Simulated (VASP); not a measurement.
FeS2: relaxation of shape and atoms at fixed volume with PBE

The system is FeS2.

```
Fe S
1.0
     4.39408    0.00000    0.00000
     0.00000    5.35514    0.00000
     0.00000    0.00000    3.35511
Fe S
2 4
Direct
  0.00000 0.00000 0.00000
  0.50000 0.50000 0.50000
  0.20627 0.37518 0.00000
  0.29373 0.87518 0.50000
  0.79373 0.62482 0.00000
  0.70627 0.12482 0.50000
```

* Program: VASP 6.6.1
* Task: relaxation of shape and atoms at fixed volume
* Functional: PBE
* Potentials or basis: VASP PAW PBE potentials, release 64 (Fe, S)
* Cutoff: 600 eV
* k mesh: 6 × 6 × 8
* Occupations: gaussian, width 0.02 eV
* Spin: no spin polarisation
* Dipole correction: no
* Further INCAR settings: ALGO = Normal; EDIFF = 1e-07; IBRION = 2; EDIFFG = -0.01; NSW = 50; ISIF = 4

| Property | Result |
| --- | --- |
| Energy gained by relaxing | 0.4 meV/atom |
| Ionic steps | 4 |
| Pressure after relaxing | 5.0 GPa |
| Largest force after relaxing | 0.004 eV/Å |
| Band gap on the k mesh | 0.97 eV (least direct gap 1.28 eV) |

Forces in eV/Å, atoms in the order of the input:
```
Fe   0.000  0.000  0.000
Fe   0.000  0.000  0.000
S   -0.003  0.002  0.000
S    0.003  0.002  0.000
S    0.003 -0.002  0.000
S   -0.003 -0.002  0.000
```

Stress tensor (GPa, compression positive):
```
5.08 0.00 0.00
0.00 4.92 0.00
0.00 0.00 4.98
```

Step by step:
```csv
step,energy change (eV),largest force (eV/Å),pressure (GPa),volume (Å³)
1,0.0000,0.1166,5.14,78.95
2,-0.0020,0.0399,5.03,78.95
3,-0.0021,0.0222,5.00,78.95
4,-0.0023,0.0042,4.99,78.95
```

Final structure:
```
CELL_PARAMETERS angstrom
4.38641 0.00000 0.00000
0.00000 5.36086 0.00000
0.00000 0.00000 3.35738
ATOMIC_POSITIONS crystal
Fe 0.00000 0.00000 0.00000
Fe 0.50000 0.50000 0.50000
S 0.20448 0.37579 0.00000
S 0.29552 0.87579 0.50000
S 0.79552 0.62421 0.00000
S 0.70448 0.12421 0.50000
```

Levels at points of the mesh, in eV from the valence-band top:
| k point | band 16 | band 17 | band 18 | band 19 | band 20 | band 21 | band 22 | band 23 | band 24 |
| --- | --- | --- | --- | --- | --- | --- | --- | --- | --- |
| (0.00, 0.00, 0.00) | -1.17 | -0.98 | -0.79 | -0.77 | -0.47 | 1.20 | 1.51 | 2.87 | 3.23 |
| (0.50, 0.00, 0.00) | -1.16 | -0.68 | -0.68 | -0.09 | -0.09 | 1.92 | 1.92 | 1.98 | 1.98 |
| (0.00, 0.50, 0.00) | -1.07 | -0.84 | -0.84 | -0.33 | -0.33 | 1.19 | 1.19 | 2.56 | 2.56 |
| (0.50, 0.50, 0.00) | -1.27 | -1.15 | -1.15 | -0.94 | -0.94 | 1.50 | 1.50 | 2.09 | 2.09 |
| (0.00, 0.00, 0.50) | -1.42 | -0.93 | -0.93 | -0.43 | -0.43 | 1.61 | 1.61 | 1.80 | 1.80 |
| (0.50, 0.00, 0.50) | -1.07 | -0.78 | -0.78 | -0.35 | -0.35 | 1.60 | 1.60 | 2.04 | 2.04 |
| (0.00, 0.50, 0.50) | -1.90 | -1.49 | -1.49 | -0.40 | -0.40 | 0.97 | 0.97 | 2.32 | 2.32 |
| (0.50, 0.50, 0.50) | -1.44 | -0.62 | -0.62 | -0.38 | -0.38 | 1.70 | 1.70 | 2.21 | 2.21 |

Wall time 4 min on 1 thread of Intel(R) Xeon(R) 6975P-C (Granite Rapids), with other jobs on the host, peak memory 0.32 GiB.

A k mesh can miss the band edges. Spin polarisation is off, so any magnetic state and its effect on volume and gap are missing.
